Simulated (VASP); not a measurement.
# As: single point with PBE+D3(BJ)

System: As, a sheet with vacuum.

```
As
1.0
     3.57090    0.00000    0.00000
    -1.78545    3.09249    0.00000
     0.00000    0.00000   26.60000
As
2
Direct
  0.33333 0.66667 0.26319
  0.66667 0.33333 0.31576
```

```json
{
  "Program": "VASP 6.6.1",
  "Task": "single point",
  "Functional": "PBE",
  "Dispersion": "D3(BJ)",
  "Potentials or basis": "VASP PAW PBE potentials, release 64 (As_d)",
  "Cutoff": "400 eV",
  "k mesh": "12 × 12 × 1",
  "Occupations": "gaussian, width 0.03 eV",
  "Spin": "no spin polarisation",
  "Dipole correction": "yes",
  "Further INCAR settings": "ALGO = Normal; EDIFF = 1e-06; NBANDS = 22; NELMDL = -8"
}
```

```yaml
Largest_force: 0.023 eV/Å
Band_gap_on_the_k_mesh: 1.55 eV (least direct gap 2.04 eV)
Dispersion_energy_per_atom: -0.212 eV
```

Forces on the atoms (eV/Å):
```
As   0.000  0.000 -0.023
As   0.000  0.000  0.023
```

Levels at points of the mesh, in eV from the valence-band top:
| k point | band 11 | band 12 | band 13 | band 14 | band 15 | band 16 | band 17 | band 18 | band 19 | band 20 |
| --- | --- | --- | --- | --- | --- | --- | --- | --- | --- | --- |
| (0.00, 0.00, 0.00) | -13.68 | -7.30 | -0.71 | 0.00 | 0.00 | 2.04 | 3.52 | 3.52 | 4.76 | 5.00 |
| (0.50, 0.00, 0.00) | -11.17 | -9.21 | -3.54 | -1.93 | -1.69 | 1.94 | 3.04 | 4.51 | 6.19 | 8.27 |

Wall time 84 s on 1 thread of Intel(R) Xeon(R) Platinum 8488C (Sapphire Rapids), on a shared host, peak memory 0.32 GiB.
